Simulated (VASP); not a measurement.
# Te (P1) in VASP: single point with PBE

Aim: the single point of Te with PBE.

Everything below comes from runs of VASP 6.6.1. Logs are shortened: lines on timing, memory, paths and dates and some standing lists are left out, and cuts for length are marked.

### Step 1. The cell of the first run

The typed cell holds 3 atoms: a = 4.600 Å, b = 4.550 Å, c = 6.385 Å, α = 92.00°, β = 92.36°, γ = 57.73°.

### Step 2. Single point, PBE (strained and its atoms moved)

INCAR

```
ALGO = Normal
EDIFF = 1E-6
ENCUT = 520
GGA = PE
ISIF = 2
ISMEAR = 0
LASPH = True
LCHARG = True
LELF = True
LREAL = False
LVHAR = True
LWAVE = False
NBANDS = 16
NELM = 100
PREC = Accurate
SIGMA = 0.1
```

KPOINTS

```
k-points
0
Gamma
  10 10 6
```

POSCAR

```
Te
1.0
    4.0205155472     -2.2344781777     -0.0640542315
    3.9914718480      2.1828278646     -0.0491027414
   -0.1873802489      0.0214342017      6.3819489162
Te
3
Direct
    0.6812705404      0.6955475923      0.6624220844
    0.3240800537      0.2965314416      0.3465971898
   -0.0053518822      0.0079196779     -0.0090176008
```

Potentials or basis: VASP PAW PBE potentials, release 64 (Te).

Started as:

```bash
cat potpaw_PBE.64/Te/POTCAR > POTCAR
mpirun -np 1 vasp_std > vasp.out
```

OUTCAR:

```text
EDIFF = 1E-6
   ENCUT = 520
   GGA = PE
   ISIF = 2
   ISMEAR = 0
   LASPH = True
   LREAL = False
   NELM = 100
   PREC = Accurate

 ion  position               nearest neighbor table
   1  0.681  0.696  0.662-   2 3.09   3 3.20   2 3.26   3 3.41   3 3.46   2 3.57
   2  0.324  0.297  0.347-   1 3.09   1 3.26   3 3.29   3 3.53   1 3.57   3 3.59
   3  0.995  0.008  0.991-   1 3.20   2 3.29   1 3.41   1 3.46   2 3.53   2 3.59

  LATTYP: Found a triclinic cell.
 ALAT       =     7.7879012130
 B/A-ratio  =     0.5672165972
 C/A-ratio  =     1.2873973009
 COS(alpha) =     0.0060285299
 COS(beta)  =     0.4020356512
 COS(gamma) =     0.8575474461

  Lattice vectors:

 A1 = (  -4.0495592464,   6.6517842200,   0.0790057216)
 A2 = (  -0.0290436992,   4.4173060423,   0.0149514901)
 A3 = (  -7.8246071463,   0.0302161114,  -6.2687919433)

Analysis of symmetry for initial positions (statically):
=====================================================================
 Subroutine PRICEL returns:
 Original cell was already a primitive cell.

 Routine SETGRP: Setting up the symmetry group for a
 triclinic supercell.

 Subroutine GETGRP returns: Found  1 space group operations
 (whereof  1 operations were pure point group operations)
 out of a pool of  2 trial point group operations.

The static configuration has the point symmetry C_1 .

Analysis of symmetry for dynamics (positions and initial velocities):
=====================================================================
 Subroutine PRICEL returns:
 Original cell was already a primitive cell.

 Routine SETGRP: Setting up the symmetry group for a
 triclinic supercell.

 Subroutine GETGRP returns: Found  1 space group operations
 (whereof  1 operations were pure point group operations)
 out of a pool of  2 trial point group operations.

The dynamic configuration has the point symmetry C_1 .

 Subroutine INISYM returns: Found  1 space group operations
 (whereof  1 operations are pure point group operations),
 and found     1 'primitive' translations

----------------------------------------------------------------------------------------

                                     Primitive cell

  volume of cell :     112.8803

  direct lattice vectors                    reciprocal lattice vectors
     4.020515547 -2.234478178 -0.064054232     0.123420590 -0.225585664  0.004381394
     3.991471848  2.182827865 -0.049102741     0.126319275  0.227202898  0.002945781
    -0.187380249  0.021434202  6.381948916     0.002210647 -0.000516054  0.156758587

  length of vectors
     4.600167490  4.549614937  6.384735136     0.257178402  0.259973833  0.156775023

  position of ions in fractional coordinates (direct lattice)
     0.681270540  0.695547592  0.662422084
     0.324080054  0.296531442  0.346597190
     0.994648118  0.007919678  0.990982399

  ion indices of the primitive-cell ions
   primitive index   ion index
                 1           1
                 2           2
                 3           3

----------------------------------------------------------------------------------------

 KPOINTS: k-points

Automatic generation of k-mesh.
 Grid dimensions read from file:
 generate k-points for:   10   10    6

 Generating k-lattice:

  Cartesian coordinates                     Fractional coordinates (reciprocal lattice)
     0.012342059 -0.022558566  0.000438139     0.100000000 -0.000000000 -0.000000000
     0.012631927  0.022720290  0.000294578     0.000000000  0.100000000 -0.000000000
     0.000368441 -0.000086009  0.026126431     0.000000000  0.000000000  0.166666667

  Length of vectors
     0.025717840  0.025997383  0.026129170

  Shift w.r.t. Gamma in fractional coordinates (k-lattice)
     0.000000000  0.000000000  0.000000000

 Subroutine IBZKPT returns following result:
 ===========================================

 Found    304 irreducible k-points:

 Following reciprocal coordinates:
            Coordinates               Weight
  0.000000  0.000000  0.000000      1.000000
  0.100000  0.000000 -0.000000      2.000000
  0.200000  0.000000 -0.000000      2.000000
  0.300000  0.000000  0.000000      2.000000
  0.400000 -0.000000 -0.000000      2.000000
  0.500000 -0.000000  0.000000      1.000000
[... 16 lines left out ...]
 -0.400000  0.200000 -0.000000      2.000000
 -0.300000  0.200000  0.000000      2.000000
 [... further k-points ...]
   k-points           NKPTS =    304   k-points in BZ     NKDIM =    304   number of bands    NBANDS=     16
   number of dos      NEDOS =    301   number of ions     NIONS =      3
   total plane-waves  NPLWV =  62208
   dimension x,y,z NGX =    36 NGY =   36 NGZ =   48
   dimension x,y,z NGXF=    72 NGYF=   72 NGZF=   96
   ions per type =               3
   NGX,Y,Z   is equivalent  to a cutoff of  13.01, 13.15, 12.50 a.u.
   NGXF,Y,Z  is equivalent  to a cutoff of  26.02, 26.31, 25.00 a.u.
 SYSTEM =  unknown system
   PREC   = accura    normal or accurate (medium, high low for compatibility)
   ISTART =      0    job   : 0-new  1-cont  2-samecut
   ICHARG =      2    charge: 1-file 2-atom 10-const
   ISPIN  =      1    spin polarized calculation?
   LNONCOLLINEAR =      F non collinear calculations
   LSORBIT =      F    spin-orbit coupling
   LASPH  =      T    aspherical Exc in radial PAW
   ENCUT  =  520.0 eV  38.22 Ry    6.18 a.u.   8.55  8.46 11.87*2*pi/ulx,y,z
   NELM   =    100;   NELMIN=  2; NELMDL= -5     # of ELM steps
   EDIFF  = 0.1E-05   stopping-criterion for ELM
   LREAL  =      F    real-space projection
   EDIFFG = 0.1E-04   stopping-criterion for IOM
   NSW    =      0    number of steps for IOM
   IBRION =     -1    ionic relax: 0-MD 1-quasi-New 2-CG
   NFREE  =      0    steps in history (QN), initial steepest desc. (CG)
   ISIF   =      2    stress and relaxation
   ISYM   =      2    0-nonsym 1-usesym 2-fastsym
   POTIM  = 0.5000    time-step for ionic-motion
   TEBEG  =    0.0;   TEEND  =   0.0 temperature during run
   PSTRESS=    0.0 pullay stress
   NELECT =      18.0000    total number of electrons
   NUPDOWN=      -1.0000    fix difference up-down
   EMIN   =  10.00;   EMAX   =-10.00  energy-range for DOS
   EFERMI =   0.00;   METHOD = LEGACY
   ISMEAR =     0;   SIGMA  =   0.10  broadening in eV -4-tet -1-fermi 0-gaus
   EFERMI_NEDOS =   21; number of points for ismear=-14 and -15
   IALGO  =     38    algorithm
   IMIX   =      4    mixing-type and parameters
     AMIX     =   0.40;   BMIX     =  1.00
     AMIX_MAG =   1.60;   BMIX_MAG =  1.00
  volume/ion in A,a.u.               =      37.63       253.92
  Fermi-wavevector in a.u.,A,eV,Ry     =   0.887755  1.677613 10.722867  0.788108
  Thomas-Fermi vector in A             =   2.009095
   LORBIT       =      0    0 simple, 1 ext, 2 COOP (PROOUT), +10 PAW based schemes
   GGA     = PE    functional components
   LHFCALC =     F    Hartree Fock is set to
   AEXX    =    0.0000 exact exchange contribution
   IVDW    =     0    specifies the selected vdW correction
   LEPSILON=     F    determine dielectric tensor
   LRPA    =     F    only Hartree local field effects (RPA)
 non-spin polarized calculation
 Gauss-broadening in eV      SIGMA  =   0.10
  energy-cutoff  :      520.00
  volume of cell :      112.88
 maximum number of plane-waves:      3061
 NGX is ok and might be reduce to    36

 number of electron      18.0000000 magnetization

 Free energy of the ion-electron system (eV)
  ---------------------------------------------------
  ext. energy  EPLUGINS =         0.00000000
  ---------------------------------------------------
  free energy    TOTEN  =        -9.04858329 eV

  energy without entropy =       -9.04455845  energy(sigma->0) =       -9.04657087

 E-fermi :   4.6625     XC(G=0):  -8.6845

 val. band max:        4.6623263371   @ k =  -0.4000   0.4000   0.3333
 cond. band min:       4.6648350103   @ k =  -0.3000   0.3000   0.5000
 fundamental gap:      0.0025086732
 Fermi energy:         4.6625291112

 k-point     1 :       0.0000    0.0000    0.0000
  band No.  band energies     occupation
      1      -7.9957      2.00000
      2      -5.5035      2.00000
      3      -5.2878      2.00000
      4       2.3315      2.00000
      5       2.4636      2.00000
      6       2.7264      2.00000
[... 8 lines left out ...]
     15      10.6139      0.00000
     16      10.9839      0.00000

 k-point     2 :       0.1000    0.0000   -0.0000
  band No.  band energies     occupation
      1      -7.9278      2.00000
      2      -5.5059      2.00000
      3      -5.2890      2.00000
      4       1.8499      2.00000
      5       2.0433      2.00000
      6       2.3791      2.00000
[... 8 lines left out ...]
     15      10.9070      0.00000
     16      11.1120      0.00000

 k-point     3 :       0.2000    0.0000   -0.0000
  band No.  band energies     occupation
      1      -7.7283      2.00000
      2      -5.5595      2.00000
      3      -5.2728      2.00000
      4       1.1335      2.00000
      5       1.5366      2.00000
      6       2.0386      2.00000
[... 8 lines left out ...]
     15      11.0923      0.00000
     16      11.7389      0.00000

 k-point     4 :       0.3000    0.0000    0.0000
  band No.  band energies     occupation
      1      -7.4122      2.00000
      2      -5.7465      2.00000
      3      -5.2188      2.00000
      4       0.7218      2.00000
      5       1.1126      2.00000
      6       1.7214      2.00000
[... 8 lines left out ...]
     15      11.7159      0.00000
     16      12.4032      0.00000
[... 324 lines left out ...]
 k-point    22 :       0.5000    0.2000    0.0000
  band No.  band energies     occupation
      1      -6.9223      2.00000
      2      -5.9531      2.00000
      3      -5.3944      2.00000
      4       0.8209      2.00000
      5       0.8559      2.00000
      6       1.6127      2.00000
[... 8 lines left out ...]
     15      12.2821      0.00000
     16      12.8645      0.00000

 k-point    23 :      -0.4000    0.2000   -0.0000
  band No.  band energies     occupation
      1      -6.5730      2.00000
      2      -6.2639      2.00000
      3      -5.3877      2.00000
      4       0.9040      2.00000
      5       1.0312      2.00000
      6       1.4487      2.00000
[... 8 lines left out ...]
     15      11.7376      0.00000
     16      13.1497      0.00000

 k-point    24 :      -0.3000    0.2000    0.0000
  band No.  band energies     occupation
      1      -6.8138      2.00000
      2      -6.0416      2.00000
      3      -5.3771      2.00000
      4       0.7676      2.00000
      5       0.8769      2.00000
      6       1.7943      2.00000
[... 8 lines left out ...]
     15      12.3431      0.00000
     16      13.1095      0.00000

 [... further k-points ...]
[... 5 lines left out ...]
  --------------------------------------------------------------------------------------
  -------------------------------------------------------------------------------------
  Total       -2.8773039     -2.5569068     -4.4775835      0.2752818     -0.2540710      0.2205893
  in kB      -40.8393020    -36.2917145    -63.5530322      3.9072392     -3.6061821      3.1309563
  external PRESSURE =     -46.8946829 kB  Pullay stress =       0.0000000 kB

 VOLUME and BASIS-vectors are now :
 -----------------------------------------------------------------------------
  energy-cutoff  :      520.00
  volume of cell :      112.88
      direct lattice vectors                 reciprocal lattice vectors
     4.020515547 -2.234478178 -0.064054232     0.123420590 -0.225585664  0.004381394
     3.991471848  2.182827865 -0.049102741     0.126319275  0.227202898  0.002945781
    -0.187380249  0.021434202  6.381948916     0.002210647 -0.000516054  0.156758587

 POSITION                                       TOTAL-FORCE (eV/Angst)
 -----------------------------------------------------------------------------------
      5.39119      0.01017      4.14975         0.251988      0.108734     -0.021426
      2.42162     -0.06944      2.17665        -0.250979     -0.072608      0.070525
      3.84492     -2.18399      6.26030        -0.001008     -0.036125     -0.049099
 -----------------------------------------------------------------------------------
    total drift:                               -0.000005     -0.000012     -0.000031

  FREE ENERGIE OF THE ION-ELECTRON SYSTEM (eV)
  ---------------------------------------------------
  free  energy   TOTEN  =        -9.0485832923 eV

  energy  without entropy=       -9.0445584542  energy(sigma->0) =       -9.04657087
```

Wall time 2.8 min (1 thread of Intel Xeon 6975P-C (Granite Rapids), shared host); peak memory 0.56 GiB.

Results:

| Quantity | Value |
| --- | --- |
| Free energy | -9.0486 eV |
| Pressure | -4.7 GPa |
| Largest force | 0.275 eV/Å |
| Band gap on the k mesh | zero (bands 9 and 10 overlap by 0.16 eV) |

Forces in eV/Å, atoms in the order of the input:
```
Te   0.252  0.109 -0.021
Te  -0.251 -0.073  0.071
Te  -0.001 -0.036 -0.049
```

Caveat: the cell differs from its parent crystal (strained and its atoms moved); the cell stands under tension; spin-orbit coupling is left out, which moves the levels of the heavy elements.
